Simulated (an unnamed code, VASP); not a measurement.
BaBe3H6: VASP beside the unnamed code

```xyz
20
Lattice="8.1939 0.0000 0.0000 0.0000 4.2067 0.0000 0.0000 0.0000 5.7674" Properties=species:S:1:pos:R:3 pbc="T T T"
Ba    6.1455    0.0000    0.2101
Ba    2.0485    0.0000    5.5573
Be    3.7315    2.1033    1.5852
Be    4.4624    2.1033    4.1823
Be    7.8285    2.1033    4.1823
Be    0.3655    2.1033    1.5852
Be    0.0000    0.0000    2.8837
Be    4.0970    0.0000    2.8837
H     4.0970    2.1033    0.0000
H     2.0485    2.1033    1.4420
H     4.6849    1.0544    1.9811
H     4.6849    3.1523    1.9811
H     6.1455    2.1033    4.3254
H     3.5091    1.0544    3.7863
H     3.5091    3.1523    3.7863
H     0.0000    2.1033    0.0000
H     8.7818    1.0544    3.7863
H     8.7818    3.1523    3.7863
H    -0.5879    1.0544    1.9811
H    -0.5879    3.1523    1.9811
```

Alike in both runs: functional PBE; k mesh 4 × 6 × 4; occupations gaussian, width 0.1 eV; no spin polarisation.

The unnamed code relaxed the structure, and its values are those at the end. VASP's run is a single point on that final structure, the one shown.

|  | VASP | unnamed code |
| --- | --- | --- |
| version | VASP 6.6.1 | unnamed code |
| potentials or method | VASP PAW PBE potentials, release 64 (Ba_sv, Be, H) | scalar-relativistic, plane waves, PAW |
| plane-wave cutoff (eV) | 520 | 420 |
| valence electrons in the cell | 44 | 44 |

|  | VASP | unnamed code | unnamed code less VASP |
| --- | --- | --- | --- |
| gap on the k mesh at the Fermi level (eV) | none | none | - |
| pressure (GPa) | 0.4 | 0.0 | -0.41 |
| rms of the force components (eV/Å) | 0.019 | 0.017 | -0.0016 |

A gap of «none» marks a metal or a gap that the smearing closes.

Spin-orbit coupling is off throughout.

How long it took:

|  | VASP | unnamed code |
| --- | --- | --- |
| wall time | not given | 5.2 min |
| run on | 1 core | 1 thread |
| processor | Intel Xeon Platinum 8259CL (Skylake/Cascade Lake) | Arm Neoverse V1 |
| launch command | `mpirun -np 1 vasp_std > vasp.out` | `dft run input.yaml --threads 1 --pin off --max-ram 2560MiB --backend cpu --events-out ev --progress --plain --runs-dir out` |

Each run was timed once on a shared host, so it is rough. The unnamed code's time covers its whole relaxation, of 17 steps. The unnamed code was a development build.
